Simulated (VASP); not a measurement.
Here is a VASP 6.6.1 calculation.

INCAR

```
PREC     = Accurate       # precision mode
ENCUT    = 520            # plane-wave cutoff, eV
EDIFF    = 1E-7           # SCF threshold, eV
ISMEAR   = 0              # smearing method
SIGMA    = 0.1            # smearing width, eV
LREAL    = False          # projectors in reciprocal space
LASPH    = True           # aspherical terms in the spheres
NELM     = 60             # most SCF steps
ALGO     = Normal         # electronic algorithm
ISIF     = 2              # what is computed and relaxed
LWAVE    = False          # write WAVECAR
LCHARG   = True           # write CHGCAR
GGA      = PE             # functional
LELF     = True           # ELF
LVHAR    = True         
NBANDS   = 33             # bands
```

File KPOINTS:

```
regular mesh
0
Gamma
  10 10 6
```

File POSCAR:

```
NbSN
1.0
    3.4979913471      0.0000000000      0.0000000000
    0.0000000000      3.4979913471      0.0000000000
    0.0000000000      0.0000000000      5.9810599295
Nb S N
2 2 2
Direct
    0.5000000000      0.0000000000      0.1879696307
    0.0000000000      0.5000000000      0.8120303693
    0.5000000000      0.0000000000      0.6170988480
    0.0000000000      0.5000000000      0.3829011520
    0.5000000000      0.5000000000      0.0000000000
    0.0000000000      0.0000000000      0.0000000000
```

Potentials or basis: VASP PAW PBE potentials, release 64 (Nb_sv, S, N).

Command:

```bash
$ cat potpaw_PBE.64/Nb_sv/POTCAR potpaw_PBE.64/S/POTCAR potpaw_PBE.64/N/POTCAR > POTCAR
$ mpirun -np 1 vasp_std > vasp.out
```

(1) Predict the band gap on the k mesh.

(2) Predict the pressure.

(3) Predict the largest force.

Results:

(1) zero (bands 24 and 25 overlap by 0.27 eV).

(2) 13.1 GPa.

(3) 0.007 eV/Å.

Caveat: the cell stands under pressure.

The PBE single point behind this (6 atoms in its input) needed 2.1 min on one MPI rank of AMD EPYC 9R45 (Zen 5). The host was shared with other jobs, which can slow a run.
